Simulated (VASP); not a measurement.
MnAl3: single point with r2SCAN

Crystal: MnAl3.

```
Al Mn
1.0
     0.00000    3.00783    3.00783
     3.00783    0.00000    3.00783
     3.00783    3.00783    0.00000
Al Mn
3 1
Direct
  0.25000 0.25000 0.25000
  0.75000 0.75000 0.75000
  0.50000 0.50000 0.50000
  0.00000 0.00000 0.00000
```

```json
{
  "Program": "VASP 6.6.1",
  "Task": "single point",
  "Functional": "r2SCAN",
  "Potentials or basis": "VASP PAW PBE potentials, release 64 (Al, Mn_pv)",
  "Cutoff": "520 eV",
  "k mesh": "12 × 12 × 12",
  "Occupations": "gaussian, width 0.1 eV",
  "Spin": "no spin polarisation"
}
```

```yaml
Pressure: -2.3 GPa
Band_gap_on_the_k_mesh: zero (bands 11 and 12 overlap by 1.24 eV)
```

Levels at points of the mesh, in eV from the Fermi level:
| k point | band 9 | band 10 | band 11 | band 12 | band 13 | band 14 |
| --- | --- | --- | --- | --- | --- | --- |
| (0.00, 0.00, 0.00) | -0.90 | 0.01 | 0.01 | 0.01 | 2.66 | 3.32 |
| (0.50, 0.00, 0.00) | -0.56 | -0.56 | -0.43 | -0.43 | 0.32 | 2.46 |
| (0.50, 0.50, 0.00) | -2.13 | -0.56 | -0.56 | -0.17 | 1.57 | 2.35 |

Wall time 92 s on 1 thread of Intel(R) Xeon(R) 6975P-C (Granite Rapids), on a shared host, peak memory 0.22 GiB.

Caveat: the PAW data sets were made with another functional, which shifts forces and pressure a little; the run has no spin polarisation. Spin polarisation is off, so any magnetic state and its effect on volume and gap are missing.
